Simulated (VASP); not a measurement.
# HgTe (P3_121) in VASP: relaxation of cell and atoms with PBE

Aim: the relaxation of cell and atoms of HgTe with PBE.

All numbers are computed with VASP 6.6.1; they aren't measurements. Logs are shortened: lines on timing, memory, paths and dates and some standing lists are left out, and cuts for length are marked.

**1. The cell of the first run**

Symmetry: P3_121, No. 152, trigonal system. Conventional cell: a = 4.655 Å, b = 4.655 Å, c = 10.423 Å, α = 90.00°, β = 90.00°, γ = 120.00°. Hg (site symmetry 2) has 6 Te at 2.72 to 3.69 Å within 3.7 Å. Te (site symmetry 2) has 6 Hg at 2.72 to 3.69 Å within 3.7 Å.

**2. Relaxation of cell and atoms, PBE**

Input file INCAR:

```
ALGO = Normal ; EDIFF = 1E-6
EDIFFG = -0.01 ; ENCUT = 600
GGA = PE ; IBRION = 2
ISIF = 3 ; ISMEAR = 0
LASPH = T ; LCHARG = F
LREAL = F ; LWAVE = F
NELM = 60 ; NSW = 80
PREC = Accurate ; SIGMA = 0.02
```

Input file KPOINTS:

```
k-points
0
Gamma
  6 6 4
```

Input file POSCAR:

```
HgTe
1.0
    4.6554375016      0.0000000000      0.0000000000
   -2.3277187508      4.0317271421      0.0000000000
    0.0000000000      0.0000000000     10.4231886400
Hg Te
3 3
Direct
    0.3161415300      0.3161415300      0.0000000000
    0.0000000000      0.6838584700      0.6666666667
    0.6838584700      0.0000000000      0.3333333333
    0.4855709500      0.4855709500      0.5000000000
    0.0000000000      0.5144290500      0.1666666667
    0.5144290500      0.0000000000      0.8333333333
```

Potentials or basis: VASP PAW PBE potentials, release 64 (Hg, Te).

The run is started by

```sh
cat potpaw_PBE.64/Hg/POTCAR potpaw_PBE.64/Te/POTCAR > POTCAR
mpirun -np 1 vasp_std > vasp.out
```

OUTCAR:

```text
EDIFF = 1E-6
   EDIFFG = -0.01
   ENCUT = 600
   GGA = PE
   IBRION = 2
   ISIF = 3
   ISMEAR = 0
   LASPH = T
   LREAL = F
   NELM = 60
   NSW = 80
   PREC = Accurate

 ion  position               nearest neighbor table
   1  0.316  0.316  0.000-   6 2.72   5 2.72   6 3.33   5 3.33   5 3.69   6 3.69
   2  0.000  0.684  0.667-   6 2.72   4 2.72   6 3.33   4 3.33   6 3.69   4 3.69
   3  0.684  0.000  0.333-   5 2.72   4 2.72   5 3.33   4 3.33   5 3.69   4 3.69
   4  0.486  0.486  0.500-   3 2.72   2 2.72   3 3.33   2 3.33   2 3.69   3 3.69
   5  0.000  0.514  0.167-   3 2.72   1 2.72   3 3.33   1 3.33   3 3.69   1 3.69
   6  0.514  0.000  0.833-   2 2.72   1 2.72   2 3.33   1 3.33   2 3.69   1 3.69

  LATTYP: Found a hexagonal cell.
 ALAT       =     4.6554375016
 C/A-ratio  =     2.2389278422

  Lattice vectors:

 A1 = (   4.6554375016,   0.0000000000,   0.0000000000)
 A2 = (  -2.3277187508,   4.0317271421,   0.0000000000)
 A3 = (   0.0000000000,   0.0000000000,  10.4231886400)

Analysis of symmetry for initial positions (statically):
=====================================================================
 Subroutine PRICEL returns:
 Original cell was already a primitive cell.

 Routine SETGRP: Setting up the symmetry group for a
 hexagonal supercell.

 Subroutine GETGRP returns: Found  6 space group operations
 (whereof  2 operations were pure point group operations)
 out of a pool of 24 trial point group operations.

The static configuration has the point symmetry C_2 .
 The point group associated with its full space group is D_3 .

Analysis of symmetry for dynamics (positions and initial velocities):
=====================================================================
 Subroutine PRICEL returns:
 Original cell was already a primitive cell.

 Routine SETGRP: Setting up the symmetry group for a
 hexagonal supercell.

 Subroutine GETGRP returns: Found  6 space group operations
 (whereof  2 operations were pure point group operations)
 out of a pool of 24 trial point group operations.

The dynamic configuration has the point symmetry C_2 .
 The point group associated with its full space group is D_3 .

 Subroutine INISYM returns: Found  6 space group operations
 (whereof  2 operations are pure point group operations),
 and found     1 'primitive' translations

----------------------------------------------------------------------------------------

                                     Primitive cell

  volume of cell :     195.6376

  direct lattice vectors                    reciprocal lattice vectors
     4.655437502  0.000000000  0.000000000     0.214802583  0.124016329  0.000000000
    -2.327718751  4.031727142  0.000000000     0.000000000  0.248032658  0.000000000
     0.000000000  0.000000000 10.423188640     0.000000000  0.000000000  0.095939931

  length of vectors
     4.655437502  4.655437502 10.423188640     0.248032658  0.248032658  0.095939931

  position of ions in fractional coordinates (direct lattice)
     0.316141530  0.316141530  0.000000000
     0.000000000  0.683858470  0.666666667
     0.683858470  0.000000000  0.333333333
     0.485570950  0.485570950  0.500000000
     0.000000000  0.514429050  0.166666667
     0.514429050  0.000000000  0.833333333

  ion indices of the primitive-cell ions
   primitive index   ion index
                 1           1
                 2           2
                 3           3
                 4           4
                 5           5
                 6           6

----------------------------------------------------------------------------------------

 KPOINTS: k-points

Automatic generation of k-mesh.
 Grid dimensions read from file:
 generate k-points for:    6    6    4

 Generating k-lattice:

  Cartesian coordinates                     Fractional coordinates (reciprocal lattice)
     0.035800430  0.020669388  0.000000000     0.166666667 -0.000000000  0.000000000
     0.000000000  0.041338776  0.000000000     0.000000000  0.166666667  0.000000000
     0.000000000  0.000000000  0.023984983     0.000000000  0.000000000  0.250000000

  Length of vectors
     0.041338776  0.041338776  0.023984983

  Shift w.r.t. Gamma in fractional coordinates (k-lattice)
     0.000000000  0.000000000  0.000000000

 Subroutine IBZKPT returns following result:
 ===========================================

 Found     24 irreducible k-points:

 Following reciprocal coordinates:
            Coordinates               Weight
  0.000000  0.000000  0.000000      1.000000
  0.166667 -0.000000  0.000000      6.000000
  0.333333 -0.000000  0.000000      6.000000
  0.500000 -0.000000  0.000000      3.000000
  0.166667  0.166667  0.000000      6.000000
  0.333333  0.166667  0.000000     12.000000
[... 16 lines left out ...]
  0.333333  0.166667  0.500000     12.000000
  0.333333  0.333333  0.500000      2.000000
   k-points           NKPTS =     24   k-points in BZ     NKDIM =     24   number of bands    NBANDS=     32
   number of dos      NEDOS =    301   number of ions     NIONS =      6
   total plane-waves  NPLWV = 134400
   dimension x,y,z NGX =    40 NGY =   40 NGZ =   84
   dimension x,y,z NGXF=    80 NGYF=   80 NGZF=  168
   ions per type =               3   3
   NGX,Y,Z   is equivalent  to a cutoff of  14.28, 14.28, 13.40 a.u.
   NGXF,Y,Z  is equivalent  to a cutoff of  28.57, 28.57, 26.80 a.u.
 SYSTEM =  unknown system
   PREC   = accura    normal or accurate (medium, high low for compatibility)
   ISTART =      0    job   : 0-new  1-cont  2-samecut
   ICHARG =      2    charge: 1-file 2-atom 10-const
   ISPIN  =      1    spin polarized calculation?
   LNONCOLLINEAR =      F non collinear calculations
   LSORBIT =      F    spin-orbit coupling
   LASPH  =      T    aspherical Exc in radial PAW
   ENCUT  =  600.0 eV  44.10 Ry    6.64 a.u.   9.30  9.30 20.82*2*pi/ulx,y,z
   NELM   =     60;   NELMIN=  2; NELMDL= -5     # of ELM steps
   EDIFF  = 0.1E-05   stopping-criterion for ELM
   LREAL  =      F    real-space projection
   EDIFFG = -.1E-01   stopping-criterion for IOM
   NSW    =     80    number of steps for IOM
   IBRION =      2    ionic relax: 0-MD 1-quasi-New 2-CG
   NFREE  =      1    steps in history (QN), initial steepest desc. (CG)
   ISIF   =      3    stress and relaxation
   ISYM   =      2    0-nonsym 1-usesym 2-fastsym
   POTIM  = 0.5000    time-step for ionic-motion
   TEBEG  =    0.0;   TEEND  =   0.0 temperature during run
   PSTRESS=    0.0 pullay stress
   NELECT =      54.0000    total number of electrons
   NUPDOWN=      -1.0000    fix difference up-down
   EMIN   =  10.00;   EMAX   =-10.00  energy-range for DOS
   EFERMI =   0.00;   METHOD = LEGACY
   ISMEAR =     0;   SIGMA  =   0.02  broadening in eV -4-tet -1-fermi 0-gaus
   EFERMI_NEDOS =   21; number of points for ismear=-14 and -15
   IALGO  =     38    algorithm
   IMIX   =      4    mixing-type and parameters
     AMIX     =   0.40;   BMIX     =  1.00
     AMIX_MAG =   1.60;   BMIX_MAG =  1.00
  volume/ion in A,a.u.               =      32.61       220.04
  Fermi-wavevector in a.u.,A,eV,Ry     =   1.065914  2.014285 15.458556  1.136172
  Thomas-Fermi vector in A             =   2.201481
   LORBIT       =      0    0 simple, 1 ext, 2 COOP (PROOUT), +10 PAW based schemes
   GGA     = PE    functional components
   LHFCALC =     F    Hartree Fock is set to
   AEXX    =    0.0000 exact exchange contribution
   IVDW    =     0    specifies the selected vdW correction
   LEPSILON=     F    determine dielectric tensor
   LRPA    =     F    only Hartree local field effects (RPA)
 conjugate gradient relaxation of ions
 non-spin polarized calculation
 Gauss-broadening in eV      SIGMA  =   0.02
  energy-cutoff  :      600.00
  volume of cell :      195.64
 maximum number of plane-waves:      6605
 NGX is ok and might be reduce to    40
   NGX = 19   NGY = 19   NGZ = 41

--------------------------------------- Ionic step        1  -------------------------------------------

 number of electron      53.9999998 magnetization

 Free energy of the ion-electron system (eV)
  ---------------------------------------------------
  ext. energy  EPLUGINS =         0.00000000
  ---------------------------------------------------
  free energy    TOTEN  =       -10.57284202 eV

  energy without entropy =      -10.57284202  energy(sigma->0) =      -10.57284202

------------------------ aborting loop because EDIFF is reached ----------------------------------------

  FORCE on cell =-STRESS in cart. coord.  units (eV):
  Direction    XX          YY          ZZ          XY          YZ          ZX
  --------------------------------------------------------------------------------------
  -------------------------------------------------------------------------------------
  Total        1.5132590      1.5132590      1.3948841      0.0000000      0.0000000      0.0000000
  in kB       12.3928618     12.3928618     11.4234289      0.0000000      0.0000000      0.0000000
  external PRESSURE =      12.0697175 kB  Pullay stress =       0.0000000 kB
[... 101 lines left out ...]
  FREE ENERGIE OF THE ION-ELECTRON SYSTEM (eV)
  ---------------------------------------------------
  free  energy   TOTEN  =       -10.5940194300 eV

  energy  without entropy=      -10.5940194300  energy(sigma->0) =      -10.59401943

[... ionic steps 4 to 8 ...]

--------------------------------------- Ionic step        9  -------------------------------------------

 number of electron      53.9999997 magnetization

------------------------ aborting loop because EDIFF is reached ----------------------------------------

  FORCE on cell =-STRESS in cart. coord.  units (eV):
  Direction    XX          YY          ZZ          XY          YZ          ZX
  --------------------------------------------------------------------------------------
  -------------------------------------------------------------------------------------
  Total        0.0314897      0.0314897      0.0660350     -0.0000000      0.0000000      0.0000000
  in kB        0.2498740      0.2498740      0.5239951     -0.0000000      0.0000000      0.0000000
  external PRESSURE =       0.3412477 kB  Pullay stress =       0.0000000 kB
[... 65 lines left out ...]
  energy  without entropy=      -10.5968922670  energy(sigma->0) =      -10.59689227

--------------------------------------- Ionic step       11  -------------------------------------------

 number of electron      53.9999997 magnetization

 Free energy of the ion-electron system (eV)
  ---------------------------------------------------
  ext. energy  EPLUGINS =         0.00000000
  ---------------------------------------------------
  free energy    TOTEN  =       -10.59694894 eV

  energy without entropy =      -10.59694894  energy(sigma->0) =      -10.59694894

 E-fermi :   3.0122     XC(G=0):  -8.9519

 val. band max:        2.9229573342   @ k =   0.0000   0.0000   0.5000
 cond. band min:       3.5098039991   @ k =   0.0000   0.0000   0.0000
 fundamental gap:      0.5868466649
 Fermi energy:         3.0122299206

 k-point     1 :       0.0000    0.0000    0.0000
  band No.  band energies     occupation
      1      -8.7493      2.00000
      2      -7.9408      2.00000
      3      -7.9408      2.00000
      4      -4.2098      2.00000
      5      -4.2098      2.00000
      6      -3.9442      2.00000
[... 862 lines left out ...]
  FREE ENERGIE OF THE ION-ELECTRON SYSTEM (eV)
  ---------------------------------------------------
  free  energy   TOTEN  =       -10.5969489379 eV

  energy  without entropy=      -10.5969489379  energy(sigma->0) =      -10.59694894

 reached required accuracy - stopping structural energy minimisation
```

Run time: 36 min. Hardware: 1 thread of Intel Xeon 8259CL, shared host; peak memory 0.49 GiB.

Results:

| Property | Result |
| --- | --- |
| Free energy | -10.5969 eV |
| Relaxed volume | 33.67 Å³/atom |
| Relaxed cell | a = 4.736 Å, b = 4.736 Å, c = 10.401 Å, α = 90.00°, β = 90.00°, γ = 120.00° |
| Space group after relaxing (to 0.1 Å) | P3_121 (No. 152) |
| Energy gained by relaxing | 4.0 meV/atom |
| Ionic steps | 11 |
| Pressure after relaxing | 0.0 GPa |
| Largest force after relaxing | 0.004 eV/Å |
| Band gap on the k mesh | 0.59 eV (least direct gap 0.72 eV) |

Forces in eV/Å, atoms in the order of the input:
```
Hg   0.002  0.004  0.000
Hg   0.002 -0.004  0.000
Hg  -0.004  0.000  0.000
Te   0.001  0.001  0.000
Te   0.001 -0.001  0.000
Te  -0.001  0.000  0.000
```

Step by step:
| step | energy change (eV) | largest force (eV/Å) | pressure (GPa) | volume (Å³) |
| --- | --- | --- | --- | --- |
| 1 | 0.0000 | 0.1788 | 1.21 | 195.64 |
| 2 | -0.0191 | 0.0832 | -0.35 | 202.68 |
| 3 | -0.0212 | 0.0230 | 0.01 | 200.93 |
| 4 | -0.0212 | 0.0267 | 0.00 | 201.04 |
| 5 | -0.0220 | 0.0254 | -0.01 | 201.19 |
| 6 | -0.0236 | 0.0212 | -0.01 | 201.64 |
| 7 | -0.0231 | 0.0125 | -0.01 | 202.52 |
| 8 | -0.0240 | 0.0175 | -0.01 | 202.01 |
| 9 | -0.0240 | 0.0065 | 0.03 | 201.91 |
| 10 | -0.0241 | 0.0059 | 0.04 | 201.88 |
| 11 | -0.0241 | 0.0044 | 0.03 | 202.04 |

Final structure:
```cif
data_structure
_symmetry_space_group_name_H-M 'P 1'
_symmetry_Int_Tables_number 1
_cell_length_a 4.7361
_cell_length_b 4.7361
_cell_length_c 10.4012
_cell_angle_alpha 90.000
_cell_angle_beta 90.000
_cell_angle_gamma 120.000
_cell_volume 202.04
loop_
_atom_site_label
_atom_site_type_symbol
_atom_site_fract_x
_atom_site_fract_y
_atom_site_fract_z
_atom_site_occupancy
Hg1 Hg 0.31787 0.31787 0.00000 1
Hg2 Hg 0.00000 0.68213 0.66667 1
Hg3 Hg 0.68213 0.00000 0.33333 1
Te1 Te 0.48623 0.48623 0.50000 1
Te2 Te 0.00000 0.51377 0.16667 1
Te3 Te 0.51377 0.00000 0.83333 1
```

Caveat: spin-orbit coupling is left out, which moves the levels of the heavy elements. A k mesh can miss the band edges.
